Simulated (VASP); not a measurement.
# MoW3: single point with PBE

MoW3:

```
Mo W
1.0
     4.48838    0.00000    0.00000
     0.00000    4.48838    0.00000
     0.00000    0.00000    3.18780
Mo W
1 3
Direct
  0.50000 0.50000 0.00000
  0.00000 0.00000 0.00000
  0.50000 0.00000 0.50000
  0.00000 0.50000 0.50000
```

```json
{"Program": "VASP 6.6.1", "Task": "single point", "Functional": "PBE", "Potentials or basis": "VASP PAW PBE potentials, release 64 (Mo_sv, W_sv)", "Cutoff": "520 eV", "k mesh": "4 × 4 × 6", "Occupations": "gaussian, width 0.1 eV", "Spin": "collinear spin", "Starting moments": "[1.0, 0.0, 0.0, 0.0] μB"}
```

* Pressure: 0.5 GPa
* Band gap on the k mesh: zero (filled and empty bands overlap)
* Net moment: 0.00 μB per cell
* Valence electrons inside the program's atomic spheres: Mo 12.51; W 12.07, 12.03 (each value once)

Stress tensor (GPa, compression positive):
```
0.46 0.00 0.00
0.00 0.46 0.00
0.00 0.00 0.57
```

Levels at points of the mesh, in eV from the Fermi level:
Spin up:
```csv
k point,band 24,band 25,band 26,band 27,band 28,band 29,band 30,band 31,band 32,band 33
"(0.00, 0.00, 0.00)",-1.36,-1.36,-1.31,0.77,0.77,1.72,1.81,1.97,2.19,2.70
"(0.50, 0.00, 0.00)",-2.61,-1.90,-1.81,-0.92,-0.74,0.08,0.11,1.11,1.25,1.44
"(0.50, 0.50, 0.00)",-2.76,-0.85,-0.77,-0.77,-0.65,-0.56,-0.56,-0.56,-0.55,0.99
"(0.00, 0.00, 0.50)",-2.89,-2.84,-2.79,-0.70,-0.70,-0.54,-0.54,0.99,1.26,2.42
"(0.50, 0.00, 0.50)",-3.12,-2.31,-2.21,-2.17,-2.07,1.33,1.44,1.73,1.78,2.27
"(0.50, 0.50, 0.50)",-3.50,0.55,0.75,0.75,0.93,1.55,1.84,1.89,1.89,2.56
```
Spin down:
```
           k point  band 26  band 27  band 28  band 29  band 30  band 31
(0.00, 0.00, 0.00)    -1.31     0.77     0.77     1.72     1.81     1.97
(0.50, 0.00, 0.00)    -1.81    -0.92    -0.74     0.08     0.11     1.11
(0.50, 0.50, 0.00)    -0.77    -0.77    -0.65    -0.56    -0.56    -0.56
(0.00, 0.00, 0.50)    -2.79    -0.70    -0.70    -0.54    -0.54     0.99
(0.50, 0.00, 0.50)    -2.21    -2.17    -2.07     1.33     1.44     1.73
(0.50, 0.50, 0.50)     0.75     0.75     0.93     1.55     1.84     1.89
```

Wall time 96 s on 1 thread of Intel(R) Xeon(R) 6975P-C (Granite Rapids) (shared host), peak memory 0.24 GiB.

Caveat: spin-orbit coupling is left out, which moves the levels of the heavy elements.
